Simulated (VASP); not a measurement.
# Ca (Fm-3m) in VASP: a series of runs

Runs on Ca. Level: PBEsol. Tasks: single point.

Program: VASP 6.6.1. These are calculated values, not measurements. Logs are shortened: lines on timing, memory, paths and dates and some standing lists are left out, and cuts for length are marked.

**1. The cell of the first run**

The structure is cubic, space group Fm-3m (No. 225). The conventional cell has a = 5.456 Å, b = 5.456 Å, c = 5.456 Å, α = 90.00°, β = 90.00°, γ = 90.00°. Ca (site symmetry m-3m) has 12 Ca at 3.86 Å within 5.1 Å.

**2. Single point, PBEsol**

Contents of INCAR:

```
SYSTEM = Ca
ALGO = Normal
EDIFF = 1E-6
ENCUT = 500
GGA = PS
GGA_COMPAT = .FALSE.
ISIF = 2
ISMEAR = -1
LASPH = .TRUE.
LCHARG = .FALSE.
LREAL = .FALSE.
LWAVE = .FALSE.
NBANDS = 11
NELM = 120
PREC = Accurate
SIGMA = 0.1
```

Contents of KPOINTS:

```
k-points
0
G
  16 16 16
  0 0 0
```

Contents of POSCAR:

```
Ca
1.0
    0.0000000000      2.7278177782      2.7278177782
    2.7278177782      0.0000000000      2.7278177782
    2.7278177782      2.7278177782      0.0000000000
Ca
1
Direct
    0.0000000000      0.0000000000      0.0000000000
```

Potentials or basis: VASP PAW PBE potentials, release 64 (Ca_sv).

Run with:

```sh
$ cat potpaw_PBE.64/Ca_sv/POTCAR > POTCAR
$ mpirun -np 1 vasp_std > vasp.out
```

OUTCAR:

```text
SYSTEM = Ca
   EDIFF = 1E-6
   ENCUT = 500
   GGA = PS
   ISIF = 2
   ISMEAR = -1
   LASPH = .TRUE.
   LREAL = .FALSE.
   NELM = 120
   PREC = Accurate

 ion  position               nearest neighbor table
   1  0.000  0.000  0.000-

  LATTYP: Found a face centered cubic cell.
 ALAT       =     5.4556355564

  Lattice vectors:

 A1 = (   0.0000000000,   2.7278177782,   2.7278177782)
 A2 = (   2.7278177782,   0.0000000000,   2.7278177782)
 A3 = (   2.7278177782,   2.7278177782,   0.0000000000)

Analysis of symmetry for initial positions (statically):
=====================================================================
 Subroutine PRICEL returns:
 Original cell was already a primitive cell.

 Routine SETGRP: Setting up the symmetry group for a
 face centered cubic supercell.

 Subroutine GETGRP returns: Found 48 space group operations
 (whereof 48 operations were pure point group operations)
 out of a pool of 48 trial point group operations.

The static configuration has the point symmetry O_h .

Analysis of symmetry for dynamics (positions and initial velocities):
=====================================================================
 Subroutine PRICEL returns:
 Original cell was already a primitive cell.

 Routine SETGRP: Setting up the symmetry group for a
 face centered cubic supercell.

 Subroutine GETGRP returns: Found 48 space group operations
 (whereof 48 operations were pure point group operations)
 out of a pool of 48 trial point group operations.

The dynamic configuration has the point symmetry O_h .

 Subroutine INISYM returns: Found 48 space group operations
 (whereof 48 operations are pure point group operations),
 and found     1 'primitive' translations

----------------------------------------------------------------------------------------

                                     Primitive cell

  volume of cell :      40.5953

  direct lattice vectors                    reciprocal lattice vectors
     0.000000000  2.727817778  2.727817778    -0.183296701  0.183296701  0.183296701
     2.727817778  0.000000000  2.727817778     0.183296701 -0.183296701  0.183296701
     2.727817778  2.727817778  0.000000000     0.183296701  0.183296701 -0.183296701

  length of vectors
     3.857716898  3.857716898  3.857716898     0.317479199  0.317479199  0.317479199

  position of ions in fractional coordinates (direct lattice)
     0.000000000  0.000000000  0.000000000

  ion indices of the primitive-cell ions
   primitive index   ion index
                 1           1

----------------------------------------------------------------------------------------

 KPOINTS: k-points

Automatic generation of k-mesh.
 Grid dimensions read from file:
 generate k-points for:   16   16   16

 Generating k-lattice:

  Cartesian coordinates                     Fractional coordinates (reciprocal lattice)
    -0.011456044  0.011456044  0.011456044     0.062500000  0.000000000  0.000000000
     0.011456044 -0.011456044  0.011456044     0.000000000  0.062500000  0.000000000
     0.011456044  0.011456044 -0.011456044     0.000000000  0.000000000  0.062500000

  Length of vectors
     0.019842450  0.019842450  0.019842450

  Shift w.r.t. Gamma in fractional coordinates (k-lattice)
     0.000000000  0.000000000  0.000000000

 Subroutine IBZKPT returns following result:
 ===========================================

 Found    145 irreducible k-points:

 Following reciprocal coordinates:
            Coordinates               Weight
  0.000000  0.000000  0.000000      1.000000
  0.062500  0.000000  0.000000      8.000000
  0.125000  0.000000  0.000000      8.000000
  0.187500  0.000000  0.000000      8.000000
  0.250000  0.000000  0.000000      8.000000
  0.312500  0.000000  0.000000      8.000000
[... 16 lines left out ...]
 -0.125000  0.062500  0.000000     24.000000
 -0.062500  0.062500  0.000000     12.000000
 [... further k-points ...]
   k-points           NKPTS =    145   k-points in BZ     NKDIM =    145   number of bands    NBANDS=     11
   number of dos      NEDOS =    301   number of ions     NIONS =      1
   total plane-waves  NPLWV =  21952
   dimension x,y,z NGX =    28 NGY =   28 NGZ =   28
   dimension x,y,z NGXF=    56 NGYF=   56 NGZF=   56
   ions per type =               1
   NGX,Y,Z   is equivalent  to a cutoff of  12.07, 12.07, 12.07 a.u.
   NGXF,Y,Z  is equivalent  to a cutoff of  24.13, 24.13, 24.13 a.u.
 SYSTEM =  Ca
   PREC   = accura    normal or accurate (medium, high low for compatibility)
   ISTART =      0    job   : 0-new  1-cont  2-samecut
   ICHARG =      2    charge: 1-file 2-atom 10-const
   ISPIN  =      1    spin polarized calculation?
   LNONCOLLINEAR =      F non collinear calculations
   LSORBIT =      F    spin-orbit coupling
   LASPH  =      T    aspherical Exc in radial PAW
   ENCUT  =  500.0 eV  36.75 Ry    6.06 a.u.   7.03  7.03  7.03*2*pi/ulx,y,z
   NELM   =    120;   NELMIN=  2; NELMDL= -5     # of ELM steps
   EDIFF  = 0.1E-05   stopping-criterion for ELM
   LREAL  =      F    real-space projection
   EDIFFG = 0.1E-04   stopping-criterion for IOM
   NSW    =      0    number of steps for IOM
   IBRION =     -1    ionic relax: 0-MD 1-quasi-New 2-CG
   NFREE  =      0    steps in history (QN), initial steepest desc. (CG)
   ISIF   =      2    stress and relaxation
   ISYM   =      2    0-nonsym 1-usesym 2-fastsym
   POTIM  = 0.5000    time-step for ionic-motion
   TEBEG  =    0.0;   TEEND  =   0.0 temperature during run
   PSTRESS=    0.0 pullay stress
   NELECT =      10.0000    total number of electrons
   NUPDOWN=      -1.0000    fix difference up-down
   EMIN   =  10.00;   EMAX   =-10.00  energy-range for DOS
   EFERMI =   0.00;   METHOD = LEGACY
   ISMEAR =    -1;   SIGMA  =   0.10  broadening in eV -4-tet -1-fermi 0-gaus
   EFERMI_NEDOS =   21; number of points for ismear=-14 and -15
   IALGO  =     38    algorithm
   IMIX   =      4    mixing-type and parameters
     AMIX     =   0.40;   BMIX     =  1.00
     AMIX_MAG =   1.60;   BMIX_MAG =  1.00
  volume/ion in A,a.u.               =      40.60       273.95
  Fermi-wavevector in a.u.,A,eV,Ry     =   1.026241  1.939315 14.329263  1.053171
  Thomas-Fermi vector in A             =   2.160124
   LORBIT       =      0    0 simple, 1 ext, 2 COOP (PROOUT), +10 PAW based schemes
   GGA     = PS    functional components
   LHFCALC =     F    Hartree Fock is set to
   AEXX    =    0.0000 exact exchange contribution
   IVDW    =     0    specifies the selected vdW correction
   LEPSILON=     F    determine dielectric tensor
   LRPA    =     F    only Hartree local field effects (RPA)
 non-spin polarized calculation
  energy-cutoff  :      500.00
  volume of cell :       40.60
 maximum number of plane-waves:      1056
   NGX = 13   NGY = 13   NGZ = 13

 number of electron      10.0000000 magnetization

 number of electron       9.9999997 magnetization

 Free energy of the ion-electron system (eV)
  ---------------------------------------------------
  ext. energy  EPLUGINS =         0.00000000
  ---------------------------------------------------
  free energy    TOTEN  =        -2.15467527 eV

  energy without entropy =       -2.11445153  energy(sigma->0) =       -2.13456340

 E-fermi :   2.0438     XC(G=0):  -7.9335

 val. band max:        2.0297223209   @ k =  -0.3750   0.3125   0.0625
 cond. band min:       2.0449064383   @ k =  -0.3125   0.3750   0.1250
 fundamental gap:      0.0151841174
 Fermi energy:         2.0438110044

 k-point     1 :       0.0000    0.0000    0.0000
  band No.  band energies     occupation
      1     -39.7003      2.00000
      2     -20.6871      2.00000
      3     -20.6871      2.00000
      4     -20.6871      2.00000
      5      -2.0588      2.00000
      6       4.4250      0.00000
      7       4.4250      0.00000
      8       4.4250      0.00000
      9       5.5558      0.00000
     10       5.5558      0.00000
     11      11.3406      0.00000

 k-point     2 :       0.0625    0.0000    0.0000
  band No.  band energies     occupation
      1     -39.6996      2.00000
      2     -20.6935      2.00000
      3     -20.6881      2.00000
      4     -20.6881      2.00000
      5      -1.9894      2.00000
      6       4.3485      0.00000
      7       4.4525      0.00000
      8       4.4525      0.00000
      9       5.5311      0.00000
     10       5.5311      0.00000
     11      11.4348      0.00000

 k-point     3 :       0.1250    0.0000    0.0000
  band No.  band energies     occupation
      1     -39.6978      2.00000
      2     -20.7114      2.00000
      3     -20.6905      2.00000
      4     -20.6905      2.00000
      5      -1.7842      2.00000
      6       4.1377      0.00000
      7       4.5204      0.00000
      8       4.5204      0.00000
      9       5.4790      0.00000
     10       5.4790      0.00000
     11      11.5356      0.00000

 k-point     4 :       0.1875    0.0000    0.0000
  band No.  band energies     occupation
      1     -39.6951      2.00000
      2     -20.7381      2.00000
      3     -20.6941      2.00000
      4     -20.6941      2.00000
      5      -1.4516      2.00000
      6       3.8342      0.00000
      7       4.5793      0.00000
      8       4.5793      0.00000
      9       5.4650      0.00000
     10       5.4650      0.00000
     11      10.6858      0.00000
[... 239 lines left out ...]
 k-point    22 :      -0.1875    0.0625    0.0000
  band No.  band energies     occupation
      1     -39.6936      2.00000
      2     -20.7496      2.00000
      3     -20.7015      2.00000
      4     -20.6939      2.00000
      5      -1.2569      2.00000
      6       3.6966      0.00000
      7       4.5263      0.00000
      8       4.6524      0.00000
      9       5.3002      0.00000
     10       5.6460      0.00000
     11      10.3821      0.00000

 k-point    23 :      -0.1250    0.0625    0.0000
  band No.  band energies     occupation
      1     -39.6965      2.00000
      2     -20.7221      2.00000
      3     -20.6965      2.00000
      4     -20.6904      2.00000
      5      -1.6271      2.00000
      6       4.0032      0.00000
      7       4.5262      0.00000
      8       4.5916      0.00000
      9       5.3279      0.00000
     10       5.5712      0.00000
     11      11.3667      0.00000

 k-point    24 :      -0.0625    0.0625    0.0000
  band No.  band energies     occupation
      1     -39.6986      2.00000
      2     -20.7024      2.00000
      3     -20.6918      2.00000
      4     -20.6884      2.00000
      5      -1.8748      2.00000
      6       4.2326      0.00000
      7       4.4846      0.00000
      8       4.5016      0.00000
      9       5.4349      0.00000
     10       5.5554      0.00000
     11      11.5653      0.00000

 [... further k-points ...]

------------------------ aborting loop because EDIFF is reached ----------------------------------------

  FORCE on cell =-STRESS in cart. coord.  units (eV):
  Direction    XX          YY          ZZ          XY          YZ          ZX
  --------------------------------------------------------------------------------------
  -------------------------------------------------------------------------------------
  Total       -0.0000366     -0.0000366     -0.0000366     -0.0000000     -0.0000000      0.0000000
  in kB       -0.0014434     -0.0014434     -0.0014434     -0.0000000     -0.0000000      0.0000000
  external PRESSURE =      -0.0014434 kB  Pullay stress =       0.0000000 kB

 VOLUME and BASIS-vectors are now :
 -----------------------------------------------------------------------------
  energy-cutoff  :      500.00
  volume of cell :       40.60
      direct lattice vectors                 reciprocal lattice vectors
     0.000000000  2.727817778  2.727817778    -0.183296701  0.183296701  0.183296701
     2.727817778  0.000000000  2.727817778     0.183296701 -0.183296701  0.183296701
     2.727817778  2.727817778  0.000000000     0.183296701  0.183296701 -0.183296701

 POSITION                                       TOTAL-FORCE (eV/Angst)
 -----------------------------------------------------------------------------------
      0.00000      0.00000      0.00000        -0.000000     -0.000000      0.000000
 -----------------------------------------------------------------------------------
    total drift:                               -0.000000     -0.000000     -0.000000

  FREE ENERGIE OF THE ION-ELECTRON SYSTEM (eV)
  ---------------------------------------------------
  free  energy   TOTEN  =        -2.1546752663 eV

  energy  without entropy=       -2.1144515349  energy(sigma->0) =       -2.13456340
```

Run time: 36 s. Hardware: 1 thread of Intel Xeon (Emerald Rapids), shared host; peak memory 0.2 GiB.

What came out:

* Free energy: -2.1547 eV
* Pressure: 0.0 GPa
* Band gap on the k mesh: zero (bands 5 and 6 overlap by 0.30 eV)

Levels at points of the mesh, in eV from the Fermi level:
| k point | band 1 | band 2 | band 3 | band 4 | band 5 | band 6 | band 7 | band 8 | band 9 | band 10 |
| --- | --- | --- | --- | --- | --- | --- | --- | --- | --- | --- |
| (0.00, 0.00, 0.00) | -41.74 | -22.73 | -22.73 | -22.73 | -4.10 | 2.38 | 2.38 | 2.38 | 3.51 | 3.51 |
| (0.50, 0.00, 0.00) | -41.73 | -22.89 | -22.75 | -22.75 | -1.02 | -0.12 | 2.26 | 2.26 | 4.24 | 4.24 |
| (0.50, 0.50, 0.00) | -41.72 | -22.88 | -22.79 | -22.79 | -0.50 | 0.54 | 1.04 | 4.23 | 4.43 | 4.43 |

Caveat: the PAW data sets were made with another functional, which shifts forces and pressure a little.

**3. Single point, PBEsol**

Contents of INCAR:

```
ALGO = Normal ; EDIFF = 1E-6
ENCUT = 500 ; GGA = PS
GGA_COMPAT = F ; ISIF = 2
ISMEAR = -1 ; LASPH = T
LCHARG = F ; LREAL = F
LWAVE = F ; NBANDS = 11
NELM = 120 ; PREC = Accurate
SIGMA = 0.1
```

Contents of KPOINTS:

```
k-points
0
Gamma
  10 10 10
```

POSCAR is that of step 2.

Potentials or basis: VASP PAW PBE potentials, release 64 (Ca_sv).

Run with:

```sh
$ cat potpaw_PBE.64/Ca_sv/POTCAR > POTCAR
$ mpirun -np 1 vasp_std > vasp.out
```

It took 22 s on 1 thread of Intel Xeon 8481C, shared host; peak memory 0.16 GiB.

The run converged. Its results:

```yaml
Free_energy: -2.1555 eV
Pressure: 0.0 GPa
Band_gap_on_the_k_mesh: zero (bands 5 and 6 overlap by 0.21 eV)
```

Levels at points of the mesh, in eV from the Fermi level:
```tsv
k point	band 3	band 4	band 5	band 6	band 7	band 8
(0.00, 0.00, 0.00)	-22.74	-22.74	-4.11	2.37	2.37	2.37
(0.50, 0.00, 0.00)	-22.76	-22.76	-1.02	-0.13	2.26	2.26
(0.50, 0.50, 0.00)	-22.80	-22.80	-0.50	0.54	1.03	4.22
```

Caveat: the PAW data sets were made with another functional, which shifts forces and pressure a little.

The gap in the log of VASP goes by the Fermi energy; the results here count the filled bands.